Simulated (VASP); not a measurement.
# AlSb2Br2: single point with PBE

The system is AlSb2Br2.

```
Al Sb Br
1.0
     4.07123    0.00000    0.00000
    -2.03561    3.52579    0.00000
     0.00000    0.00000   13.27365
Al Sb Br
1 2 2
Direct
  0.00000 0.00000 0.00000
  0.33333 0.66667 0.56227
  0.66667 0.33333 0.43773
  0.33333 0.66667 0.10968
  0.66667 0.33333 0.89032
```

```yaml
Program: VASP 6.6.1
Task: single point
Functional: PBE
Potentials_or_basis: VASP PAW PBE potentials, release 64 (Al, Sb, Br)
Cutoff: 520 eV
k_mesh: 12 × 12 × 4
Occupations: gaussian, width 0.1 eV
Spin: no spin polarisation
Dipole_correction: no
Further_INCAR_settings: ALGO = Fast; EDIFF = 1e-06; NBANDS = 22
```

```json
{"Pressure": "0.1 GPa", "Largest force": "0.086 eV/Å", "Band gap on the k mesh": "zero (an odd number of electrons rules out a gap without spin polarisation)"}
```

Forces in eV/Å, atoms in the order of the input:
```
Al   0.000  0.000  0.000
Sb   0.000  0.000  0.086
Sb   0.000  0.000 -0.086
Br   0.000  0.000  0.001
Br   0.000  0.000 -0.001
```

Stress tensor (GPa, compression positive):
```
0.02 0.00 0.00
0.00 0.02 0.00
0.00 0.00 0.11
```

Levels at points of the mesh, in eV from the Fermi level:
| k point | band 10 | band 11 | band 12 | band 13 | band 14 | band 15 | band 16 | band 17 | band 18 | band 19 |
| --- | --- | --- | --- | --- | --- | --- | --- | --- | --- | --- |
| (0.00, 0.00, 0.00) | -3.51 | -1.34 | -0.51 | -0.38 | -0.38 | 1.20 | 1.41 | 2.41 | 2.41 | 3.16 |
| (0.50, 0.00, 0.00) | -3.71 | -3.44 | -2.00 | -1.99 | -0.41 | 1.19 | 1.81 | 2.62 | 3.13 | 4.19 |
| (0.00, 0.00, 0.50) | -3.55 | -1.08 | -0.77 | -0.38 | -0.38 | 1.32 | 1.33 | 2.41 | 2.41 | 3.16 |
| (0.50, 0.00, 0.50) | -3.68 | -3.46 | -2.00 | -1.99 | -0.40 | 1.18 | 1.93 | 2.44 | 3.12 | 4.13 |

It took 4.9 min on 1 thread of Oxide Virtual Turin-like Processor, with other jobs on the host, peak memory 0.45 GiB.

Caveat: spin-orbit coupling is left out, which moves the levels of the heavy elements; this functional lacks dispersion, which binds layers or chains, so the pressure and a relaxed spacing across them are unreliable; an odd number of electrons without spin polarisation forces a metal; a magnetic or distorted state may lie lower.
